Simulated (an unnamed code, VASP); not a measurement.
# Two plane-wave programs on SrO

The input INCAR:

```
SYSTEM = SrO
PREC = Accurate
ENCUT = 520
EDIFF = 1E-7
ISMEAR = 0
SIGMA = 0.05
LREAL = .FALSE.
LASPH = .TRUE.
NELM = 80
ALGO = Normal
ISIF = 2
LWAVE = .FALSE.
LCHARG = .FALSE.
GGA = PE
NBANDS = 24
```

KPOINTS

```
Automatic mesh
0
G
  9 9 8
  0 0 0
```

The input POSCAR:

```
SrO
1.0
    0.0000000000     -2.5975079636     -2.5975079636
   -2.5975079636      0.0000000000     -2.5975079636
    2.5975079636      2.5975079636     -5.1950159271
Sr O
2 2
Direct
    0.0013619915     -0.0040859746      0.0013619915
    0.5013619915      0.4959140254      0.5013619915
    0.7102447021      0.8140111456      0.7425409289
    0.2748371531      0.2307432889      0.2425409262
```

Input for the unnamed code:

```yaml
crystal:
  lattice:
    - [0.0, -2.5975079636, -2.5975079636]
    - [-2.5975079636, 0.0, -2.5975079636]
    - [2.5975079636, 2.5975079636, -5.1950159271]
  atoms:
    - { symbol: Sr, position: [0.0013619915, -0.0040859746, 0.0013619915] }
    - { symbol: Sr, position: [0.5013619915, 0.4959140254, 0.5013619915] }
    - { symbol: O, position: [0.7102447021, 0.8140111456, 0.7425409289] }
    - { symbol: O, position: [0.2748371531, 0.2307432889, 0.2425409262] }
basis:
  ecutwfc: 520.0
kpoints:
  mp_grid: { grid: [9, 9, 8] }
hamiltonian:
  xc: pbe
scf:
  occupations: { method: gaussian, width: 0.05 }
output:
  forces: true
  stress: true
  eigenvalues: true
```

Change from the starting cell: mode 6 frozen in at -0.077 Å and mode 10 at -0.139 Å (largest displacements).

Alike in both runs: task single point; functional PBE; k mesh 9 × 9 × 8; occupations gaussian, width 0.05 eV; no spin polarisation.

|  | VASP | unnamed code |
| --- | --- | --- |
| version | VASP 6.6.1 | unnamed code |
| potentials or method | VASP PAW PBE potentials, release 64 (Sr_sv, O) | scalar-relativistic, plane waves, PAW |
| plane-wave cutoff (eV) | 520 | 520 |
| valence electrons in the cell | 32 | 32 |

The unnamed code gave:

```
gap on the k mesh at the Fermi level (eV)                     : 3.38
least direct gap on the mesh (eV)                             : 3.49
pressure (GPa)                                                : 0.8
traceless stress, the component that is largest in VASP (GPa) : 1.08
rms of the force components (eV/Å)                            : 0.273
```

Q: Which values does VASP return?

A: gap on the k mesh at the Fermi level (eV): 3.33; least direct gap on the mesh (eV): 3.45; pressure (GPa): 1.4; traceless stress, the component that is largest in VASP (GPa): 1.14; rms of the force components (eV/Å): 0.288.

Atom by atom the forces differ by 0.015 eV/Å (rms over components).

Time and hardware:

- unnamed code: 54 s of wall time on 1 thread of an Arm Neoverse V1, started by `dft run input.yaml --threads 1 --pin off --max-ram 2048MiB --backend cpu --events-out ev --progress --plain --runs-dir out`.

Each time is that of a single run on a shared host, so it is rough. A run may also have computed things that aren't shown. The unnamed code was a development build.
